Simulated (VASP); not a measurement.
# Pt (Fm-3m) in VASP: single point with LDA

Aim: the single point of Pt with LDA.

Everything below comes from runs of VASP 6.6.1. Logs are shortened: lines on timing, memory, paths and dates and some standing lists are left out, and cuts for length are marked.

### Step 1. The cell of the first run

Symmetry: Fm-3m, No. 225, cubic system. Conventional cell: a = 3.894 Å, b = 3.894 Å, c = 3.894 Å, α = 90.00°, β = 90.00°, γ = 90.00°. Within 3.6 Å of Pt (site symmetry m-3m) lie 12 Pt at 2.75 Å.

### Step 2. Single point, LDA

INCAR reads:

```
SYSTEM = Pt
ALGO = Normal
EDIFF = 1E-6
ENCUT = 500
GGA_COMPAT = .False.
ISIF = 2
ISMEAR = 0
LASPH = .True.
LCHARG = .False.
LREAL = .False.
LWAVE = .False.
NBANDS = 11
NELM = 120
PREC = Accurate
SIGMA = 0.1
```

KPOINTS reads:

```
k-points
0
Gamma
  18 18 18
  0 0 0
```

POSCAR reads:

```
Pt
1.0
    0.0000000000      1.9467946783      1.9467946783
    1.9467946783      0.0000000000      1.9467946783
    1.9467946783      1.9467946783      0.0000000000
Pt
1
Direct
    0.0000000000      0.0000000000      0.0000000000
```

Potentials or basis: VASP PAW LDA potentials, release 64 (Pt).

Command:

```bash
> cat potpaw_LDA.64/Pt/POTCAR > POTCAR
> mpirun -np 1 vasp_std > vasp.out
```

OUTCAR:

```text
SYSTEM = Pt
   EDIFF = 1E-6
   ENCUT = 500
   ISIF = 2
   ISMEAR = 0
   LASPH = .True.
   LREAL = .False.
   NELM = 120
   PREC = Accurate

 ion  position               nearest neighbor table
   1  0.000  0.000  0.000-

  LATTYP: Found a face centered cubic cell.
 ALAT       =     3.8935893566

  Lattice vectors:

 A1 = (   0.0000000000,   1.9467946783,   1.9467946783)
 A2 = (   1.9467946783,   0.0000000000,   1.9467946783)
 A3 = (   1.9467946783,   1.9467946783,   0.0000000000)

Analysis of symmetry for initial positions (statically):
=====================================================================
 Subroutine PRICEL returns:
 Original cell was already a primitive cell.

 Routine SETGRP: Setting up the symmetry group for a
 face centered cubic supercell.

 Subroutine GETGRP returns: Found 48 space group operations
 (whereof 48 operations were pure point group operations)
 out of a pool of 48 trial point group operations.

The static configuration has the point symmetry O_h .

Analysis of symmetry for dynamics (positions and initial velocities):
=====================================================================
 Subroutine PRICEL returns:
 Original cell was already a primitive cell.

 Routine SETGRP: Setting up the symmetry group for a
 face centered cubic supercell.

 Subroutine GETGRP returns: Found 48 space group operations
 (whereof 48 operations were pure point group operations)
 out of a pool of 48 trial point group operations.

The dynamic configuration has the point symmetry O_h .

 Subroutine INISYM returns: Found 48 space group operations
 (whereof 48 operations are pure point group operations),
 and found     1 'primitive' translations

----------------------------------------------------------------------------------------

                                     Primitive cell

  volume of cell :      14.7567

  direct lattice vectors                    reciprocal lattice vectors
     0.000000000  1.946794678  1.946794678    -0.256832426  0.256832426  0.256832426
     1.946794678  0.000000000  1.946794678     0.256832426 -0.256832426  0.256832426
     1.946794678  1.946794678  0.000000000     0.256832426  0.256832426 -0.256832426

  length of vectors
     2.753183437  2.753183437  2.753183437     0.444846811  0.444846811  0.444846811

  position of ions in fractional coordinates (direct lattice)
     0.000000000  0.000000000  0.000000000

  ion indices of the primitive-cell ions
   primitive index   ion index
                 1           1

----------------------------------------------------------------------------------------

 KPOINTS: k-points

Automatic generation of k-mesh.
 Grid dimensions read from file:
 generate k-points for:   18   18   18

 Generating k-lattice:

  Cartesian coordinates                     Fractional coordinates (reciprocal lattice)
    -0.014268468  0.014268468  0.014268468     0.055555556  0.000000000  0.000000000
     0.014268468 -0.014268468  0.014268468     0.000000000  0.055555556  0.000000000
     0.014268468  0.014268468 -0.014268468     0.000000000  0.000000000  0.055555556

  Length of vectors
     0.024713712  0.024713712  0.024713712

  Shift w.r.t. Gamma in fractional coordinates (k-lattice)
     0.000000000  0.000000000  0.000000000

 Subroutine IBZKPT returns following result:
 ===========================================

 Found    195 irreducible k-points:

 Following reciprocal coordinates:
            Coordinates               Weight
  0.000000  0.000000  0.000000      1.000000
  0.055556  0.000000  0.000000      8.000000
  0.111111  0.000000  0.000000      8.000000
  0.166667  0.000000  0.000000      8.000000
  0.222222  0.000000  0.000000      8.000000
  0.277778  0.000000  0.000000      8.000000
[... 16 lines left out ...]
 -0.277778  0.055556  0.000000     24.000000
 -0.222222  0.055556  0.000000     24.000000
 [... further k-points ...]
   k-points           NKPTS =    195   k-points in BZ     NKDIM =    195   number of bands    NBANDS=     11
   number of dos      NEDOS =    301   number of ions     NIONS =      1
   total plane-waves  NPLWV =   8000
   dimension x,y,z NGX =    20 NGY =   20 NGZ =   20
   dimension x,y,z NGXF=    40 NGYF=   40 NGZF=   40
   ions per type =               1
   NGX,Y,Z   is equivalent  to a cutoff of  12.08, 12.08, 12.08 a.u.
   NGXF,Y,Z  is equivalent  to a cutoff of  24.15, 24.15, 24.15 a.u.
 SYSTEM =  Pt
   PREC   = accura    normal or accurate (medium, high low for compatibility)
   ISTART =      0    job   : 0-new  1-cont  2-samecut
   ICHARG =      2    charge: 1-file 2-atom 10-const
   ISPIN  =      1    spin polarized calculation?
   LNONCOLLINEAR =      F non collinear calculations
   LSORBIT =      F    spin-orbit coupling
   LASPH  =      T    aspherical Exc in radial PAW
   ENCUT  =  500.0 eV  36.75 Ry    6.06 a.u.   5.02  5.02  5.02*2*pi/ulx,y,z
   NELM   =    120;   NELMIN=  2; NELMDL= -5     # of ELM steps
   EDIFF  = 0.1E-05   stopping-criterion for ELM
   LREAL  =      F    real-space projection
   EDIFFG = 0.1E-04   stopping-criterion for IOM
   NSW    =      0    number of steps for IOM
   IBRION =     -1    ionic relax: 0-MD 1-quasi-New 2-CG
   NFREE  =      0    steps in history (QN), initial steepest desc. (CG)
   ISIF   =      2    stress and relaxation
   ISYM   =      2    0-nonsym 1-usesym 2-fastsym
   POTIM  = 0.5000    time-step for ionic-motion
   TEBEG  =    0.0;   TEEND  =   0.0 temperature during run
   PSTRESS=    0.0 pullay stress
   NELECT =      10.0000    total number of electrons
   NUPDOWN=      -1.0000    fix difference up-down
   EMIN   =  10.00;   EMAX   =-10.00  energy-range for DOS
   EFERMI =   0.00;   METHOD = LEGACY
   ISMEAR =     0;   SIGMA  =   0.10  broadening in eV -4-tet -1-fermi 0-gaus
   EFERMI_NEDOS =   21; number of points for ismear=-14 and -15
   IALGO  =     38    algorithm
   IMIX   =      4    mixing-type and parameters
     AMIX     =   0.40;   BMIX     =  1.00
     AMIX_MAG =   1.60;   BMIX_MAG =  1.00
  volume/ion in A,a.u.               =      14.76        99.58
  Fermi-wavevector in a.u.,A,eV,Ry     =   1.437953  2.717337 28.132885  2.067709
  Thomas-Fermi vector in A             =   2.556974
   LORBIT       =      0    0 simple, 1 ext, 2 COOP (PROOUT), +10 PAW based schemes
   GGA     = CA    functional components
   LHFCALC =     F    Hartree Fock is set to
   AEXX    =    0.0000 exact exchange contribution
   IVDW    =     0    specifies the selected vdW correction
   LEPSILON=     F    determine dielectric tensor
   LRPA    =     F    only Hartree local field effects (RPA)
 non-spin polarized calculation
 Gauss-broadening in eV      SIGMA  =   0.10
  energy-cutoff  :      500.00
  volume of cell :       14.76
 maximum number of plane-waves:       388
   NGX =  9   NGY =  9   NGZ =  9

 number of electron      10.0000000 magnetization

 Free energy of the ion-electron system (eV)
  ---------------------------------------------------
  ext. energy  EPLUGINS =         0.00000000
  ---------------------------------------------------
  free energy    TOTEN  =        -7.50697719 eV

  energy without entropy =       -7.49667056  energy(sigma->0) =       -7.50182387

 E-fermi :  11.5712     XC(G=0): -13.8141

 val. band max:       11.5664806344   @ k =  -0.3333   0.3889   0.1111
 cond. band min:      11.5823482671   @ k =   0.3889   0.2222   0.0000
 fundamental gap:      0.0158676327
 Fermi energy:        11.5711583995

 k-point     1 :       0.0000    0.0000    0.0000
  band No.  band energies     occupation
      1       1.0761      2.00000
      2       7.6115      2.00000
      3       7.6115      2.00000
      4       7.6115      2.00000
      5       9.8828      2.00000
      6       9.8828      2.00000
      7      26.1251      0.00000
      8      31.1701      0.00000
      9      31.1701      0.00000
     10      31.1701      0.00000
     11      36.7037      0.00000

 k-point     2 :       0.0556    0.0000    0.0000
  band No.  band energies     occupation
      1       1.2035      2.00000
      2       7.5529      2.00000
      3       7.6631      2.00000
      4       7.6631      2.00000
      5       9.8527      2.00000
      6       9.8527      2.00000
      7      26.3287      0.00000
      8      30.5118      0.00000
      9      31.3700      0.00000
     10      31.3700      0.00000
     11      37.4480      0.00000

 k-point     3 :       0.1111    0.0000    0.0000
  band No.  band energies     occupation
      1       1.5738      2.00000
      2       7.4029      2.00000
      3       7.7986      2.00000
      4       7.7986      2.00000
      5       9.7881      2.00000
      6       9.7881      2.00000
      7      26.8856      0.00000
      8      29.1243      0.00000
      9      31.9524      0.00000
     10      31.9524      0.00000
     11      38.3543      0.00000

 k-point     4 :       0.1667    0.0000    0.0000
  band No.  band energies     occupation
      1       2.1454      2.00000
      2       7.2364      2.00000
      3       7.9522      2.00000
      4       7.9522      2.00000
      5       9.7684      2.00000
      6       9.7684      2.00000
      7      27.5422      0.00000
      8      27.6025      0.00000
      9      32.8615      0.00000
     10      32.8615      0.00000
     11      36.7739      0.00000
[... 239 lines left out ...]
 k-point    22 :      -0.3333    0.0556    0.0000
  band No.  band energies     occupation
      1       3.9966      2.00000
      2       7.7210      2.00000
      3       7.8391      2.00000
      4       8.2787      2.00000
      5      10.5854      2.00000
      6      11.3621      1.99688
      7      21.3983      0.00000
      8      26.8668      0.00000
      9      31.3580      0.00000
     10      33.3280      0.00000
     11      36.5340      0.00000

 k-point    23 :      -0.2778    0.0556    0.0000
  band No.  band energies     occupation
      1       3.7120      2.00000
      2       7.4473      2.00000
      3       7.9125      2.00000
      4       7.9887      2.00000
      5      10.0705      2.00000
      6      10.8374      2.00000
      7      23.4554      0.00000
      8      27.6273      0.00000
      9      32.3291      0.00000
     10      34.8715      0.00000
     11      35.1991      0.00000

 k-point    24 :      -0.2222    0.0556    0.0000
  band No.  band energies     occupation
      1       3.1568      2.00000
      2       7.1051      2.00000
      3       8.0238      2.00000
      4       8.0929      2.00000
      5       9.6677      2.00000
      6      10.3800      2.00000
      7      25.3590      0.00000
      8      28.1627      0.00000
      9      32.8162      0.00000
     10      34.1766      0.00000
     11      35.4387      0.00000

 [... further k-points ...]

------------------------ aborting loop because EDIFF is reached ----------------------------------------

  FORCE on cell =-STRESS in cart. coord.  units (eV):
  Direction    XX          YY          ZZ          XY          YZ          ZX
  --------------------------------------------------------------------------------------
  -------------------------------------------------------------------------------------
  Total        0.0750083      0.0750083      0.0750083      0.0000000      0.0000000     -0.0000000
  in kB        8.1438451      8.1438451      8.1438451      0.0000000      0.0000000     -0.0000000
  external PRESSURE =       8.1438451 kB  Pullay stress =       0.0000000 kB

 VOLUME and BASIS-vectors are now :
 -----------------------------------------------------------------------------
  energy-cutoff  :      500.00
  volume of cell :       14.76
      direct lattice vectors                 reciprocal lattice vectors
     0.000000000  1.946794678  1.946794678    -0.256832426  0.256832426  0.256832426
     1.946794678  0.000000000  1.946794678     0.256832426 -0.256832426  0.256832426
     1.946794678  1.946794678  0.000000000     0.256832426  0.256832426 -0.256832426

 POSITION                                       TOTAL-FORCE (eV/Angst)
 -----------------------------------------------------------------------------------
      0.00000      0.00000      0.00000        -0.000000     -0.000000      0.000000
 -----------------------------------------------------------------------------------
    total drift:                                0.000000      0.000000      0.000000

  FREE ENERGIE OF THE ION-ELECTRON SYSTEM (eV)
  ---------------------------------------------------
  free  energy   TOTEN  =        -7.5069771903 eV

  energy  without entropy=       -7.4966705564  energy(sigma->0) =       -7.50182387
```

It took 38 s on 1 thread of Intel Xeon 8259CL, shared host; peak memory 0.14 GiB.

Results:

```
Free energy            : -7.5070 eV
Pressure               : 0.8 GPa
Band gap on the k mesh : zero (bands 5 and 6 overlap by 2.32 eV)
```

Caveat: spin-orbit coupling is left out, which moves the levels of the heavy elements.
